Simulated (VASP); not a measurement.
# GaS in VASP: further runs, part 3 of 3

VASP 6.6.1. Earlier steps stand in the parts before.

## 6. Single point, PBE

Input file INCAR:

```
PREC = Accurate
ENCUT = 700
EDIFF = 1E-7
ISMEAR = 0
SIGMA = 0.05
LREAL = False
LASPH = True
NELM = 60
ALGO = Fast
ISIF = 2
LWAVE = False
LCHARG = False
LDIPOL = True
IDIPOL = 3
DIPOL = 0.5 0.5 0.500
GGA = PE
NBANDS = 48
LVHAR = True
LVACPOTAV = True
```

Input file KPOINTS:

```
Automatic mesh
0
Gamma
  18 18 1
```

Input file POSCAR:

```
GaS                                     
1.0
    3.5890998265     -0.0000000000      0.0000000000
   -1.7945499132      3.1082516239      0.0000000000
   -0.0000000000      0.0000000000     30.3305878412
  Ga              S             
     4     4
Direct
     0.3333333329999988    0.6666666670000012    0.3321348615746102
     0.3333333329999988    0.6666666670000012    0.4128980082686711
     0.6666666670000012    0.3333333329999988    0.5871019917313289
     0.6666666670000012    0.3333333329999988    0.6678651384253899
     0.6666666670000012    0.3333333329999988    0.2960529586706778
     0.6666666670000012    0.3333333329999988    0.4488451219112820
     0.3333333329999988    0.6666666670000012    0.5511548780887182
     0.3333333329999988    0.6666666670000012    0.7039470413293223
```

Potentials or basis: VASP PAW PBE potentials, release 64 (Ga_d, S).

Launch:

```
> cat potpaw_PBE.64/Ga_d/POTCAR potpaw_PBE.64/S/POTCAR > POTCAR
> mpirun -np 1 vasp_std > vasp.out
```

OUTCAR:

```text
PREC = Accurate
   ENCUT = 700
   EDIFF = 1E-7
   ISMEAR = 0
   LREAL = False
   LASPH = True
   NELM = 60
   ISIF = 2
   GGA = PE

 ion  position               nearest neighbor table
   1  0.333  0.667  0.332-   5 2.34   5 2.34   5 2.34   2 2.45
   2  0.333  0.667  0.413-   6 2.34   6 2.34   6 2.34   1 2.45
   3  0.667  0.333  0.587-   7 2.34   7 2.34   7 2.34   4 2.45
   4  0.667  0.333  0.668-   8 2.34   8 2.34   8 2.34   3 2.45
   5  0.667  0.333  0.296-   1 2.34   1 2.34   1 2.34
   6  0.667  0.333  0.449-   2 2.34   2 2.34   2 2.34
   7  0.333  0.667  0.551-   3 2.34   3 2.34   3 2.34
   8  0.333  0.667  0.704-   4 2.34   4 2.34   4 2.34

  LATTYP: Found a hexagonal cell.
 ALAT       =     3.5890998265
 C/A-ratio  =     8.4507506917

  Lattice vectors:

 A1 = (   3.5890998265,   0.0000000000,   0.0000000000)
 A2 = (  -1.7945499132,   3.1082516239,   0.0000000000)
 A3 = (   0.0000000000,   0.0000000000,  30.3305878412)

Analysis of symmetry for initial positions (statically):
=====================================================================
 Subroutine PRICEL returns:
 Original cell was already a primitive cell.
[... 199 lines left out ...]
      3     -15.5405      2.00000
      4     -15.5405      2.00000
      5     -15.5404      2.00000
      6     -15.5404      2.00000
[... 1213 lines left out ...]
     47       4.0871      0.00000
     48       4.2357      0.00000

 [... further k-points ...]

------------------------ aborting loop because EDIFF is reached ----------------------------------------

  FORCE on cell =-STRESS in cart. coord.  units (eV):
  Direction    XX          YY          ZZ          XY          YZ          ZX
  --------------------------------------------------------------------------------------
  -------------------------------------------------------------------------------------
  Total        2.0245755      2.0245755      1.6894048      0.0000000      0.0000000      0.0000000
  in kB        9.5865431      9.5865431      7.9994802      0.0000000      0.0000000      0.0000000
  external PRESSURE =       9.0575221 kB  Pullay stress =       0.0000000 kB

 VOLUME and BASIS-vectors are now :
 -----------------------------------------------------------------------------
  energy-cutoff  :      700.00
  volume of cell :      338.36
      direct lattice vectors                 reciprocal lattice vectors
     3.589099827  0.000000000  0.000000000     0.278621395  0.160862137  0.000000000
    -1.794549913  3.108251624  0.000000000     0.000000000  0.321724275  0.000000000
     0.000000000  0.000000000 30.330587841     0.000000000  0.000000000  0.032970017

 POSITION                                       TOTAL-FORCE (eV/Angst)
 -----------------------------------------------------------------------------------
     -0.00000      2.07217     10.07385         0.000000     -0.000000     -0.066317
     -0.00000      2.07217     12.52344         0.000000     -0.000000      0.002079
      1.79455      1.03608     17.80715        -0.000000      0.000000     -0.002079
      1.79455      1.03608     20.25674        -0.000000      0.000000      0.066317
      1.79455      1.03608      8.97946         0.000000      0.000000     -0.080888
      1.79455      1.03608     13.61374         0.000000      0.000000     -0.014677
     -0.00000      2.07217     16.71685         0.000000     -0.000000      0.014677
     -0.00000      2.07217     21.35113        -0.000000     -0.000000      0.080888
 -----------------------------------------------------------------------------------
    total drift:                                0.000000      0.000000     -0.000000

  FREE ENERGIE OF THE ION-ELECTRON SYSTEM (eV)
  ---------------------------------------------------
  free  energy   TOTEN  =       -33.2599245012 eV

  energy  without entropy=      -33.2599245012  energy(sigma->0) =      -33.25992450

 vacuum level on the upper side and lower side of the slab         4.835         4.835
```

Wall time 37 min (1 thread of Intel Xeon Platinum 8488C (Sapphire Rapids), shared host); peak memory 1 GiB.

What came out:

| Property | Result |
| --- | --- |
| Free energy | -33.2599 eV |
| Largest force | 0.081 eV/Å |
| Band gap on the k mesh | 2.10 eV (least direct gap 2.23 eV) |

Forces in eV/Å, atoms in the order of the input:
```
Ga   0.000  0.000 -0.066
Ga   0.000  0.000  0.002
Ga   0.000  0.000 -0.002
Ga   0.000  0.000  0.066
S    0.000  0.000 -0.081
S    0.000  0.000 -0.015
S    0.000  0.000  0.015
S    0.000  0.000  0.081
```

## 7. Overview

| task | level | cell | k mesh | cutoff (eV) | gap on the mesh (eV) | largest force (eV/Å) |
| --- | --- | --- | --- | --- | --- | --- |
| relaxation of shape and atoms at fixed volume | PBE+D3(BJ) | atoms relaxed from a = 3.585, b = 3.585, c = 30.400 Å, angles 90.0, 90.0, 120.0°, 8 atoms, atomic positions A | 12 × 12 × 1 | 520 | 2.10 | - |
| single point | PBE | a = 3.589, b = 3.589, c = 30.331 Å, angles 90.0, 90.0, 120.0°, 8 atoms, atomic positions B | 18 × 18 × 1 | 520 | 2.10 | 0.08 |
| single point | PBE | a = 3.589, b = 3.589, c = 30.331 Å, angles 90.0, 90.0, 120.0°, 8 atoms, atomic positions B | 6 × 6 × 1 | 520 | 2.13 | 0.08 |
| single point | PBE | a = 3.589, b = 3.589, c = 30.331 Å, angles 90.0, 90.0, 120.0°, 8 atoms, atomic positions B | 18 × 18 × 1 | 700 | 2.10 | 0.08 |

Alike in all rows: potentials or basis VASP PAW PBE potentials, release 64 (Ga_d, S); no spin polarisation; smearing gaussian 0.05 eV.

Total energies depend on the potentials used, so only differences within one code and one set of settings carry meaning.
